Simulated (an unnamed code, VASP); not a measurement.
# GeSe in VASP and in the unnamed code

File INCAR:

```
ALGO = Normal
EDIFF = 1E-8
ENCUT = 410
GGA = PE
GGA_COMPAT = F
ISIF = 2
ISMEAR = 0
LASPH = T
LCHARG = F
LEFG = T
LREAL = F
LWAVE = F
NBANDS = 50
NELM = 120
PREC = Accurate
SIGMA = 0.01
```

KPOINTS

```
k-points
0
Gamma
  2 5 4
```

The input POSCAR:

```
GeSe
1.0
   10.7900000000      0.0000000000      0.0000000000
    0.0000000000      3.8200000000      0.0000000000
    0.0000000000      0.0000000000      4.3800000000
Ge Se
4 4
Direct
    0.1210000000      0.7500000000      0.8940000000
    0.6210000000      0.7500000000      0.6060000000
    0.3790000000      0.2500000000      0.3940000000
    0.8790000000      0.2500000000      0.1060000000
    0.8520000000      0.7500000000      0.4970000000
    0.3520000000      0.7500000000      0.0030000000
    0.6480000000      0.2500000000      0.9970000000
    0.1480000000      0.2500000000      0.5030000000
```

Input for the unnamed code:

```yaml
crystal:
  lattice:
    - [10.79, 0.0, 0.0]
    - [0.0, 3.82, 0.0]
    - [0.0, 0.0, 4.38]
  atoms:
    - { symbol: Ge, position: [0.121, 0.75, 0.894] }
    - { symbol: Ge, position: [0.621, 0.75, 0.606] }
    - { symbol: Ge, position: [0.379, 0.25, 0.394] }
    - { symbol: Ge, position: [0.8789999999999999, 0.25, 0.106] }
    - { symbol: Se, position: [0.8519999999999999, 0.75, 0.497] }
    - { symbol: Se, position: [0.352, 0.75, 0.003] }
    - { symbol: Se, position: [0.648, 0.25, 0.997] }
    - { symbol: Se, position: [0.148, 0.25, 0.503] }
basis:
  ecutwfc: 435.382179935808
kpoints:
  mp_grid:
    grid: [2, 5, 4]
  band_path:
    path:
      - [0.0, 0.0, 0.0]
      - [0.5, 0.0, 0.0]
      - [0.5, 0.5, 0.0]
      - [0.0, 0.5, 0.0]
      - [0.0, 0.0, 0.0]
      - [0.0, 0.0, 0.5]
    npoints: 10
hamiltonian:
  xc: pbe
  pseudopotentials:
    kind: paw
scf:
  n_extra_bands: 8
  occupations:
    method: fixed
output:
  efg: {}
```

Alike in both runs: task electric field gradients; functional PBE; k mesh 2 × 5 × 4; no spin polarisation.

|  | VASP | unnamed code |
| --- | --- | --- |
| version | VASP 6.6.1 | unnamed code |
| potentials or method | VASP PAW PBE potentials, release 64 (Ge_d, Se), cutoff 410 eV | plane waves, PAW |
| occupations | gaussian, width 0.01 eV | fixed |
| valence electrons in the cell | 80 | 120 |

The unnamed code gave:

| Item | Value |
| --- | --- |
| gap on the k mesh at the Fermi level (eV) | 0.74 |
| size of Vzz on the site where it differs most (V/Å²) | 66.9 |

**Question.** Which values does VASP return?

**Answer.** gap on the k mesh at the Fermi level (eV): 0.73; size of Vzz on the site where it differs most (V/Å²): 62.8.

VASP's potentials hold 80 valence electrons a cell and the unnamed code's 120, so a difference there can come from the potentials and not from the codes.
